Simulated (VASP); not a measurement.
# Ti19Sn5O48 (P1) in VASP: notebook, part 2 of 2

VASP 6.6.1. Earlier steps stand in the parts before.

### 3 Single point, PBEsol

This run uses another cell than the first one, of 10.75 Å³/atom.

Input file INCAR:

```
SYSTEM = Ti19Sn5O48
PREC = Accurate ; ENCUT = 520
EDIFF = 1E-6 ; ISMEAR = -1
SIGMA = 0.05 ; LREAL = Auto
LASPH = .True. ; NELM = 60
ALGO = Normal ; ISIF = 2
LWAVE = .False. ; LCHARG = .False.
GGA = PS ; NBANDS = 335
LUSENCCL = .False.
```

Input file KPOINTS:

```
Automatic mesh
0
Gamma
  1 1 1
  0.5 0.5 0.5
```

Input file POSCAR:

```
Ti19Sn5O48
1.0
    9.3007177588      0.0000000000      0.0000000000
    0.0000000000      9.2799044770      0.0000000000
    0.0000000000      0.0000000000      8.9639506391
Ti Sn O
19 5 48
Direct
    0.0018150000      0.0016750000      0.0075970000
    0.0020380000      0.0012230000      0.3354270000
    0.0090840000      0.9972290000      0.6667600000
    0.0101220000      0.5047920000      0.9997780000
    0.0064980000      0.4956910000      0.3307750000
    0.0045430000      0.4950210000      0.6691490000
    0.5050970000      0.0038070000      0.3404740000
    0.5002690000      0.9999490000      0.6587060000
    0.4967540000      0.4976200000      0.9916490000
    0.4986660000      0.4977500000      0.6737590000
    0.2477740000      0.2438900000      0.1686380000
    0.2470590000      0.2495300000      0.5041130000
    0.2522950000      0.2498930000      0.8353480000
    0.2523910000      0.7503990000      0.1730000000
    0.2518030000      0.7478300000      0.5028630000
    0.2449310000      0.7524130000      0.8318590000
    0.7519570000      0.2589890000      0.1588320000
    0.7619350000      0.2407560000      0.8365670000
    0.7640260000      0.7397450000      0.5016090000
    0.4939500000      0.0026920000      0.9991810000
    0.4941420000      0.4997470000      0.3327360000
    0.7508230000      0.2488690000      0.5003800000
    0.7517200000      0.7504140000      0.1692600000
    0.7499450000      0.7487780000      0.8285590000
    0.1518870000      0.1525040000      0.9984570000
    0.1508870000      0.1522680000      0.3336920000
    0.1516170000      0.1526640000      0.6659810000
    0.1514620000      0.6514130000      0.9977840000
    0.1527220000      0.6511290000      0.3334320000
    0.1501100000      0.6530250000      0.6670980000
    0.6566430000      0.1552930000      0.9986380000
    0.6482980000      0.1517040000      0.3233460000
    0.6502440000      0.1482950000      0.6770460000
    0.6461370000      0.6477570000      0.9994800000
    0.6530410000      0.6519700000      0.3438930000
    0.6489320000      0.6479580000      0.6544510000
    0.3464550000      0.3441140000      0.0000020000
    0.3382810000      0.3444030000      0.3339410000
    0.3420070000      0.3482040000      0.6648240000
    0.3379860000      0.8454920000      0.9988970000
    0.3448080000      0.8445810000      0.3329790000
    0.3433240000      0.8476900000      0.6676860000
    0.8499320000      0.3457980000      0.9983450000
    0.8490270000      0.3522330000      0.3238940000
    0.8516170000      0.3503570000      0.6760980000
    0.8499010000      0.8562640000      0.9981250000
    0.8528850000      0.8501560000      0.3437440000
    0.8530130000      0.8504170000      0.6557730000
    0.0983180000      0.4021390000      0.1659030000
    0.0948440000      0.3997870000      0.4995640000
    0.1001150000      0.4031350000      0.8329300000
    0.0956370000      0.9024810000      0.1658780000
    0.1009030000      0.9051180000      0.5000680000
    0.0961080000      0.9019110000      0.8327200000
    0.5988920000      0.4006340000      0.1569510000
    0.5908120000      0.3989820000      0.5085970000
    0.5940810000      0.4038940000      0.8319210000
    0.5923860000      0.9031390000      0.1749660000
    0.5954970000      0.9071610000      0.4996620000
    0.5911170000      0.9014210000      0.8238880000
    0.3944980000      0.1001310000      0.1754870000
    0.4005800000      0.0988670000      0.4996100000
    0.3957930000      0.1023410000      0.8232060000
    0.3963120000      0.6001460000      0.1563290000
    0.3945930000      0.6001800000      0.5091890000
    0.3998160000      0.5967670000      0.8322370000
    0.9051220000      0.0976090000      0.1673590000
    0.9093680000      0.0959910000      0.4998030000
    0.9052160000      0.0975770000      0.8317400000
    0.9100130000      0.5946150000      0.1652960000
    0.9055980000      0.5944250000      0.4999870000
    0.9083150000      0.5933150000      0.8335610000
```

Potentials or basis: VASP PAW PBE potentials, release 64 (Ti_sv, Sn_d, O).

Started as:

```
cat potpaw_PBE.64/Ti_sv/POTCAR potpaw_PBE.64/Sn_d/POTCAR potpaw_PBE.64/O/POTCAR > POTCAR
mpirun -np 1 vasp_std > vasp.out
```

Wall time 65 s (1 × NVIDIA H100 80GB with 1 thread of Intel Xeon Platinum 8481C at 2.70GHz (Sapphire Rapids), shared host); peak memory 1.6 GiB.

It converged, with:

```
Free energy            : -631.2651 eV
Pressure               : 0.6 GPa
Largest force          : 0.079 eV/Å
Band gap on the k mesh : 2.67 eV
```

Forces on the atoms (eV/Å):
```
Ti   0.021  0.017 -0.032
Ti   0.018  0.007 -0.015
Ti  -0.016  0.013  0.003
Ti  -0.020 -0.035 -0.001
Ti  -0.011  0.006  0.012
Ti  -0.005  0.011 -0.018
Ti  -0.038 -0.005 -0.025
Ti  -0.028  0.005  0.025
Ti  -0.007  0.000  0.031
Ti  -0.012  0.005 -0.040
Ti  -0.010  0.015 -0.013
Ti  -0.005 -0.010 -0.005
Ti  -0.022  0.002 -0.007
Ti  -0.019  0.003 -0.039
Ti  -0.016  0.007  0.002
Ti   0.008 -0.001  0.007
Ti  -0.002 -0.028  0.020
Ti  -0.033  0.035 -0.013
Ti  -0.038  0.024  0.000
Sn   0.009  0.009  0.005
Sn   0.004  0.005 -0.009
Sn  -0.009  0.009  0.001
Sn  -0.004  0.001  0.000
Sn  -0.015  0.004 -0.005
O   -0.015 -0.017 -0.001
O   -0.015 -0.012  0.007
O   -0.015 -0.012  0.011
O    0.006  0.005  0.011
O   -0.015 -0.017  0.002
O   -0.020 -0.018  0.002
O   -0.013 -0.019  0.006
O    0.004  0.006 -0.011
O   -0.013 -0.013  0.010
O   -0.021 -0.026  0.001
O   -0.014 -0.013  0.007
O   -0.018 -0.018 -0.007
O    0.021  0.021  0.014
O    0.004  0.006  0.003
O    0.024  0.023  0.002
O    0.002  0.007  0.008
O    0.035  0.031  0.014
O    0.024  0.020  0.000
O    0.038  0.040 -0.009
O    0.014  0.018  0.007
O    0.015  0.019 -0.002
O    0.020  0.020  0.000
O    0.017  0.017  0.005
O    0.021  0.024 -0.001
O    0.023 -0.023 -0.005
O    0.011 -0.017  0.003
O    0.020 -0.018  0.005
O    0.024 -0.030  0.013
O    0.027 -0.023 -0.007
O    0.007 -0.013  0.013
O    0.004 -0.004 -0.006
O    0.008 -0.013  0.009
O    0.051 -0.049  0.000
O    0.011 -0.013  0.000
O    0.054 -0.057  0.004
O    0.011 -0.017 -0.006
O    0.000 -0.003  0.020
O   -0.020  0.018  0.000
O   -0.001  0.003 -0.021
O   -0.007  0.009 -0.016
O   -0.001  0.002  0.016
O   -0.032  0.031 -0.001
O   -0.029  0.030  0.013
O   -0.006  0.009  0.010
O    0.013 -0.016 -0.004
O   -0.007  0.011  0.003
O    0.013 -0.015  0.001
O   -0.013  0.010 -0.004
```

Stress tensor (GPa, compression positive):
```
 0.56 -0.43  0.03
-0.43  0.55  0.02
 0.03  0.02  0.81
```

Levels at points of the mesh, in eV from the valence-band top:
```tsv
k point	band 290	band 291	band 292	band 293	band 294	band 295	band 296	band 297
(0.50, 0.50, 0.50)	-0.14	-0.10	-0.03	0.00	2.67	2.73	2.76	2.78
```

Caveat: the k points lie up to 0.70 Å⁻¹ apart; the PAW data sets were made with another functional, which shifts forces and pressure a little; spin-orbit coupling is left out, which moves the levels of the heavy elements; a shifted mesh leaves out Γ, where band edges can lie.
